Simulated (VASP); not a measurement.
BeSiSb2, 4 atoms in the cell. The structure is tetragonal, space group P-4m2 (No. 115). Conventional cell: a = 4.122 Å, b = 4.122 Å, c = 5.779 Å, α = 90.00°, β = 90.00°, γ = 90.00°. Within 3.2 Å of Be (site symmetry -4m2) lie 4 Sb at 2.44 Å. Within 3.2 Å of Sb (site symmetry 2mm) lie 2 Be at 2.44 Å and 2 Si at 2.60 Å. Within 3.4 Å of Si (site symmetry -4m2) lie 4 Sb at 2.60 Å. 

```yaml
Program: VASP 6.6.1
Task: single point
Functional: PBE
Potentials_or_basis: VASP PAW PBE potentials, release 64 (Be, Sb, Si)
Cutoff: 600 eV
k_mesh: 4 × 4 × 4
Occupations: methfessel-paxton, width 0.2 eV
Spin: no spin polarisation
Dipole_correction: no
Further_INCAR_settings: ALGO = Normal; EDIFF = 1e-06; NBANDS = 16
```

Potentials or basis: VASP PAW PBE potentials, release 64 (Be, Sb, Si).

Command:

```bash
$ cat potpaw_PBE.64/Be/POTCAR potpaw_PBE.64/Sb/POTCAR potpaw_PBE.64/Si/POTCAR > POTCAR
$ mpirun -np 1 vasp_std > vasp.out
```

Hardware: 1 thread of Intel(R) Xeon(R) Processor (Emerald Rapids), with other jobs on the host.

Task: Estimate the wall time of this run.

Result: It took 49 s on 1 thread of Intel(R) Xeon(R) Processor (Emerald Rapids), with other jobs on the host, peak memory 0.26 GiB. Counts: scf iterations 13, k points 18.
